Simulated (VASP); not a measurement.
# SnGeTe2 (Pm) in VASP: notebook

The runs below take SnGeTe2 through single point, with PBE.

Everything below comes from runs of VASP 6.6.1. Logs are shortened: lines on timing, memory, paths and dates and some standing lists are left out, and cuts for length are marked.

## (1) The cell of the first run

It takes space group Pm (No. 6, monoclinic). The conventional cell has a = 4.536 Å, b = 4.365 Å, c = 6.316 Å, α = 90.00°, β = 92.03°, γ = 90.00°. Within 4.0 Å of Sn (site symmetry m) lie 6 Te at 3.07 to 3.26 Å. Ge (site symmetry m) has 6 Te at 2.86 to 3.48 Å within 3.8 Å. Te (site symmetry m) has 2 Ge at 2.86 to 3.48 Å and 4 Sn at 3.07 to 3.24 Å within 3.8 Å. Within 3.8 Å of Te (site symmetry m) lie 4 Ge at 2.88 to 3.46 Å and 2 Sn at 3.07 to 3.26 Å.

## (2) Single point, PBE

INCAR

```
SYSTEM = SnGeTe2
  PREC = Accurate
  ENCUT = 520
  EDIFF = 1E-6
  ISMEAR = 0
  SIGMA = 0.1
  LREAL = .FALSE.
  LASPH = .TRUE.
  NELM = 80
  ALGO = Normal
  ISIF = 2
  LWAVE = .FALSE.
  LCHARG = .FALSE.
  GGA = PE
  NBANDS = 28
```

KPOINTS

```
Automatic mesh
0
G
  4 4 4
  0 0 0
```

POSCAR

```
SnGeTe2
1.0
    4.5363065604      0.0000000000      0.0000000000
    0.0000000000      4.3651425815      0.0000000000
   -0.2234744012      0.0000000000      6.3123167818
Sn Ge Te
1 1 2
Direct
    0.5101039105      0.0000000000      0.4931856227
    0.0464140410      0.5000000000      0.9757055171
    0.9851003705      0.5000000000      0.5239056697
    0.4583816781      0.0000000000      0.0072031906
```

Potentials or basis: VASP PAW PBE potentials, release 64 (Sn_d, Ge_d, Te).

Command:

```console
$ cat potpaw_PBE.64/Sn_d/POTCAR potpaw_PBE.64/Ge_d/POTCAR potpaw_PBE.64/Te/POTCAR > POTCAR
$ mpirun -np 1 vasp_std > vasp.out
```

OUTCAR:

```text
SYSTEM = SnGeTe2
   PREC = Accurate
   ENCUT = 520
   EDIFF = 1E-6
   ISMEAR = 0
   LREAL = .FALSE.
   LASPH = .TRUE.
   NELM = 80
   ISIF = 2
   GGA = PE

 ion  position               nearest neighbor table
   1  0.510  0.000  0.493-   3 3.07   3 3.07   4 3.07   3 3.24   3 3.24   4 3.26
   2  0.046  0.500  0.976-   3 2.86   4 2.88   4 2.88
   3  0.985  0.500  0.524-   2 2.86   1 3.07   1 3.07   1 3.24   1 3.24
   4  0.458  0.000  0.007-   2 2.88   2 2.88   1 3.07   1 3.26

  LATTYP: Found a simple monoclinic cell.
 ALAT       =     4.5363065604
 B/A-ratio  =     0.9622679868
 C/A-ratio  =     1.3923819480
 COS(beta)  =    -0.0353807473

  Lattice vectors:

 A1 = (   4.5363065604,   0.0000000000,   0.0000000000)
 A2 = (   0.0000000000,   4.3651425815,   0.0000000000)
 A3 = (  -0.2234744012,   0.0000000000,   6.3123167818)

Analysis of symmetry for initial positions (statically):
=====================================================================
 Subroutine PRICEL returns:
 Original cell was already a primitive cell.

 Routine SETGRP: Setting up the symmetry group for a
 simple monoclinic supercell.

 Subroutine GETGRP returns: Found  2 space group operations
 (whereof  2 operations were pure point group operations)
 out of a pool of  4 trial point group operations.

The static configuration has the point symmetry C_1h.

Analysis of symmetry for dynamics (positions and initial velocities):
=====================================================================
 Subroutine PRICEL returns:
 Original cell was already a primitive cell.

 Routine SETGRP: Setting up the symmetry group for a
 simple monoclinic supercell.

 Subroutine GETGRP returns: Found  2 space group operations
 (whereof  2 operations were pure point group operations)
 out of a pool of  4 trial point group operations.

The dynamic configuration has the point symmetry C_1h.

 Subroutine INISYM returns: Found  2 space group operations
 (whereof  2 operations are pure point group operations),
 and found     1 'primitive' translations

----------------------------------------------------------------------------------------

                                     Primitive cell

  volume of cell :     124.9941

  direct lattice vectors                    reciprocal lattice vectors
     4.536306560  0.000000000  0.000000000     0.220443655  0.000000000  0.007804348
     0.000000000  4.365142581  0.000000000     0.000000000  0.229087591  0.000000000
    -0.223474401  0.000000000  6.312316782     0.000000000  0.000000000  0.158420440

  length of vectors
     4.536306560  4.365142581  6.316271365     0.220581760  0.229087591  0.158420440

  position of ions in fractional coordinates (direct lattice)
     0.510103910  0.000000000  0.493185623
     0.046414041  0.500000000  0.975705517
     0.985100370  0.500000000  0.523905670
     0.458381678  0.000000000  0.007203191

  ion indices of the primitive-cell ions
   primitive index   ion index
                 1           1
                 2           2
                 3           3
                 4           4

----------------------------------------------------------------------------------------

 KPOINTS: Automatic mesh

Automatic generation of k-mesh.
 Grid dimensions read from file:
 generate k-points for:    4    4    4

 Generating k-lattice:

  Cartesian coordinates                     Fractional coordinates (reciprocal lattice)
     0.055110914  0.000000000  0.001951087     0.250000000  0.000000000  0.000000000
     0.000000000  0.057271898  0.000000000     0.000000000  0.250000000  0.000000000
     0.000000000  0.000000000  0.039605110     0.000000000  0.000000000  0.250000000

  Length of vectors
     0.055145440  0.057271898  0.039605110

  Shift w.r.t. Gamma in fractional coordinates (k-lattice)
     0.000000000  0.000000000  0.000000000

 Subroutine IBZKPT returns following result:
 ===========================================

 Found     30 irreducible k-points:

 Following reciprocal coordinates:
            Coordinates               Weight
  0.000000  0.000000  0.000000      1.000000
  0.250000  0.000000  0.000000      2.000000
  0.500000  0.000000  0.000000      1.000000
  0.000000  0.250000  0.000000      2.000000
  0.250000  0.250000  0.000000      4.000000
  0.500000  0.250000  0.000000      2.000000
[... 16 lines left out ...]
  0.250000  0.000000  0.500000      2.000000
  0.500000  0.000000  0.500000      1.000000
 [... further k-points ...]
   k-points           NKPTS =     30   k-points in BZ     NKDIM =     30   number of bands    NBANDS=     28
   number of dos      NEDOS =    301   number of ions     NIONS =      4
   total plane-waves  NPLWV =  55296
   dimension x,y,z NGX =    36 NGY =   32 NGZ =   48
   dimension x,y,z NGXF=    72 NGYF=   64 NGZF=   96
   ions per type =               1   1   2
   NGX,Y,Z   is equivalent  to a cutoff of  13.19, 12.19, 12.63 a.u.
   NGXF,Y,Z  is equivalent  to a cutoff of  26.39, 24.37, 25.27 a.u.
 SYSTEM =  SnGeTe2
   PREC   = accura    normal or accurate (medium, high low for compatibility)
   ISTART =      0    job   : 0-new  1-cont  2-samecut
   ICHARG =      2    charge: 1-file 2-atom 10-const
   ISPIN  =      1    spin polarized calculation?
   LNONCOLLINEAR =      F non collinear calculations
   LSORBIT =      F    spin-orbit coupling
   LASPH  =      T    aspherical Exc in radial PAW
   ENCUT  =  520.0 eV  38.22 Ry    6.18 a.u.   8.43  8.12 11.74*2*pi/ulx,y,z
   NELM   =     80;   NELMIN=  2; NELMDL= -5     # of ELM steps
   EDIFF  = 0.1E-05   stopping-criterion for ELM
   LREAL  =      F    real-space projection
   EDIFFG = 0.1E-04   stopping-criterion for IOM
   NSW    =      0    number of steps for IOM
   IBRION =     -1    ionic relax: 0-MD 1-quasi-New 2-CG
   NFREE  =      0    steps in history (QN), initial steepest desc. (CG)
   ISIF   =      2    stress and relaxation
   ISYM   =      2    0-nonsym 1-usesym 2-fastsym
   POTIM  = 0.5000    time-step for ionic-motion
   TEBEG  =    0.0;   TEEND  =   0.0 temperature during run
   PSTRESS=    0.0 pullay stress
   NELECT =      40.0000    total number of electrons
   NUPDOWN=      -1.0000    fix difference up-down
   EMIN   =  10.00;   EMAX   =-10.00  energy-range for DOS
   EFERMI =   0.00;   METHOD = LEGACY
   ISMEAR =     0;   SIGMA  =   0.10  broadening in eV -4-tet -1-fermi 0-gaus
   EFERMI_NEDOS =   21; number of points for ismear=-14 and -15
   IALGO  =     38    algorithm
   IMIX   =      4    mixing-type and parameters
     AMIX     =   0.40;   BMIX     =  1.00
     AMIX_MAG =   1.60;   BMIX_MAG =  1.00
  volume/ion in A,a.u.               =      31.25       210.88
  Fermi-wavevector in a.u.,A,eV,Ry     =   1.119777  2.116072 17.060359  1.253901
  Thomas-Fermi vector in A             =   2.256419
   LORBIT       =      0    0 simple, 1 ext, 2 COOP (PROOUT), +10 PAW based schemes
   GGA     = PE    functional components
   LHFCALC =     F    Hartree Fock is set to
   AEXX    =    0.0000 exact exchange contribution
   IVDW    =     0    specifies the selected vdW correction
   LEPSILON=     F    determine dielectric tensor
   LRPA    =     F    only Hartree local field effects (RPA)
 non-spin polarized calculation
 Gauss-broadening in eV      SIGMA  =   0.10
  energy-cutoff  :      520.00
  volume of cell :      124.99
 maximum number of plane-waves:      3382
 NGX is ok and might be reduce to    36
   NGX = 17   NGY = 17   NGZ = 23

 number of electron      40.0000003 magnetization

 Free energy of the ion-electron system (eV)
  ---------------------------------------------------
  ext. energy  EPLUGINS =         0.00000000
  ---------------------------------------------------
  free energy    TOTEN  =       -15.35716128 eV

  energy without entropy =      -15.35620232  energy(sigma->0) =      -15.35668180

 E-fermi :   5.7970     XC(G=0):  -9.2924

 val. band max:        5.7146322311   @ k =   0.0000   0.5000   0.5000
 cond. band min:       5.8768277252   @ k =   0.0000   0.5000   0.5000
 fundamental gap:      0.1621954941
 Fermi energy:         5.7970056074

 k-point     1 :       0.0000    0.0000    0.0000
  band No.  band energies     occupation
      1     -19.2304      2.00000
      2     -19.2278      2.00000
      3     -19.2195      2.00000
      4     -19.2175      2.00000
      5     -19.2133      2.00000
      6     -15.9835      2.00000
[... 20 lines left out ...]
     27      11.2754      0.00000
     28      11.2978      0.00000

 k-point     2 :       0.2500    0.0000    0.0000
  band No.  band energies     occupation
      1     -19.2303      2.00000
      2     -19.2280      2.00000
      3     -19.2191      2.00000
      4     -19.2177      2.00000
      5     -19.2132      2.00000
      6     -15.9825      2.00000
[... 20 lines left out ...]
     27      10.8061      0.00000
     28      11.4836      0.00000

 k-point     3 :       0.5000    0.0000    0.0000
  band No.  band energies     occupation
      1     -19.2303      2.00000
      2     -19.2282      2.00000
      3     -19.2188      2.00000
      4     -19.2178      2.00000
      5     -19.2131      2.00000
      6     -15.9818      2.00000
[... 20 lines left out ...]
     27      11.6763      0.00000
     28      12.2778      0.00000

 k-point     4 :       0.0000    0.2500    0.0000
  band No.  band energies     occupation
      1     -19.2296      2.00000
      2     -19.2283      2.00000
      3     -19.2194      2.00000
      4     -19.2179      2.00000
      5     -19.2130      2.00000
      6     -15.9801      2.00000
[... 578 lines left out ...]
     27      10.0329      0.00000
     28      10.7215      0.00000

 k-point    23 :       0.2500    0.0000    0.5000
  band No.  band energies     occupation
      1     -19.2303      2.00000
      2     -19.2280      2.00000
      3     -19.2191      2.00000
      4     -19.2177      2.00000
      5     -19.2132      2.00000
      6     -15.9819      2.00000
[... 20 lines left out ...]
     27      10.5707      0.00000
     28      11.1433      0.00000

 k-point    24 :       0.5000    0.0000    0.5000
  band No.  band energies     occupation
      1     -19.2303      2.00000
      2     -19.2282      2.00000
      3     -19.2188      2.00000
      4     -19.2178      2.00000
      5     -19.2131      2.00000
      6     -15.9812      2.00000
[... 20 lines left out ...]
     27      13.1858      0.00000
     28      13.7218      0.00000

 [... further k-points ...]

------------------------ aborting loop because EDIFF is reached ----------------------------------------

  FORCE on cell =-STRESS in cart. coord.  units (eV):
  Direction    XX          YY          ZZ          XY          YZ          ZX
  --------------------------------------------------------------------------------------
  -------------------------------------------------------------------------------------
  Total       -0.1439391      0.0736901     -0.1150335      0.0000000      0.0000000     -0.0020910
  in kB       -1.8450148      0.9445611     -1.4745019      0.0000000      0.0000000     -0.0268019
  external PRESSURE =      -0.7916519 kB  Pullay stress =       0.0000000 kB

 VOLUME and BASIS-vectors are now :
 -----------------------------------------------------------------------------
  energy-cutoff  :      520.00
  volume of cell :      124.99
      direct lattice vectors                 reciprocal lattice vectors
     4.536306560  0.000000000  0.000000000     0.220443655  0.000000000  0.007804348
     0.000000000  4.365142581  0.000000000     0.000000000  0.229087591  0.000000000
    -0.223474401  0.000000000  6.312316782     0.000000000  0.000000000  0.158420440

 POSITION                                       TOTAL-FORCE (eV/Angst)
 -----------------------------------------------------------------------------------
      2.20377      0.00000      3.11314         0.049375      0.000000      0.008272
     -0.00750      2.18257      6.15896         0.026093      0.000000      0.004124
      4.35164      2.18257      3.30706        -0.053529      0.000000      0.026492
      2.07775      0.00000      0.04547        -0.021940      0.000000     -0.038888
 -----------------------------------------------------------------------------------
    total drift:                                0.000375     -0.000000      0.000500

  FREE ENERGIE OF THE ION-ELECTRON SYSTEM (eV)
  ---------------------------------------------------
  free  energy   TOTEN  =       -15.3571612850 eV

  energy  without entropy=      -15.3562023185  energy(sigma->0) =      -15.35668180
```

Run time: 38 s. Hardware: 1 thread of Intel Xeon 6975P-C (Granite Rapids), shared host; peak memory 0.29 GiB.

Results:

| Property | Result |
| --- | --- |
| Free energy | -15.3572 eV |
| Pressure | -0.1 GPa |
| Largest force | 0.060 eV/Å |
| Band gap on the k mesh | 0.16 eV |

Forces in eV/Å, atoms in the order of the input:
```
Sn   0.049  0.000  0.008
Ge   0.026  0.000  0.004
Te  -0.054  0.000  0.026
Te  -0.022  0.000 -0.039
```

Stress tensor (GPa, compression positive):
```
-0.18  0.00  0.00
 0.00  0.09  0.00
 0.00  0.00 -0.15
```

Caveat: spin-orbit coupling is left out, which moves the levels of the heavy elements.

## (3) Single point, PBE

This run uses another cell than the first one, of 31.36 Å³/atom.

INCAR

```
  ALGO = Normal
  EDIFF = 1E-6
  ENCUT = 520
  GGA = PE
  ISIF = 2
  ISMEAR = 0
  LASPH = T
  LCHARG = F
  LREAL = F
  LWAVE = F
  NBANDS = 28
  NELM = 60
  PREC = Accurate
  SIGMA = 0.01
```

KPOINTS

```
k-points
0
Gamma
  8 8 6
```

POSCAR

```
SnGeTe2
1.0
    4.5427700033      0.0000000000     -0.0112513938
    0.0000000000      4.3736469914      0.0000000000
   -0.2394492422      0.0000000000      6.3134509458
Sn Ge Te
1 1 2
Direct
    0.5077524531      0.0000000000      0.4947059334
    0.0484992954      0.5000000000      0.9739751420
    0.9819426031      0.5000000000      0.5238154560
    0.4618056486      0.0000000000      0.0075034687
```

Potentials or basis: VASP PAW PBE potentials, release 64 (Sn_d, Ge_d, Te).

Command:

```console
$ cat potpaw_PBE.64/Sn_d/POTCAR potpaw_PBE.64/Ge_d/POTCAR potpaw_PBE.64/Te/POTCAR > POTCAR
$ mpirun -np 1 vasp_std > vasp.out
```

Run time: 2.7 min. Hardware: 1 thread of Intel Xeon 6975P-C (Granite Rapids), shared host; peak memory 0.58 GiB.

It converged, with:

```yaml
Free_energy: -15.3330 eV
Pressure: 0.0 GPa
Largest_force: 0.007 eV/Å
Band_gap_on_the_k_mesh: 0.16 eV
```

Forces in eV/Å, atoms in the order of the input:
```
Sn   0.000  0.000  0.001
Ge  -0.007  0.000  0.001
Te   0.001  0.000 -0.002
Te   0.006  0.000  0.000
```

Levels at points of the mesh, in eV from the valence-band top:
```tsv
k point	band 18	band 19	band 20	band 21	band 22	band 23
(0.00, 0.00, 0.00)	-1.82	-1.80	-1.78	1.89	2.79	3.03
(0.50, 0.00, 0.00)	-1.54	-0.98	-0.55	1.13	1.28	1.40
(0.00, 0.50, 0.00)	-1.87	-1.36	-0.69	0.86	1.08	1.41
(0.50, 0.50, 0.00)	-3.37	-3.27	-3.12	2.11	2.33	4.61
(0.00, 0.00, 0.50)	-2.50	-1.86	-1.44	1.80	2.19	2.49
(0.50, 0.00, 0.50)	-1.44	-0.71	-0.11	0.40	0.62	0.85
(0.00, 0.50, 0.50)	-1.66	-0.67	0.00	0.16	0.61	0.62
(0.50, 0.50, 0.50)	-4.15	-1.10	-0.56	1.14	1.19	4.55
```

Caveat: spin-orbit coupling is left out, which moves the levels of the heavy elements. A k mesh can miss the band edges.
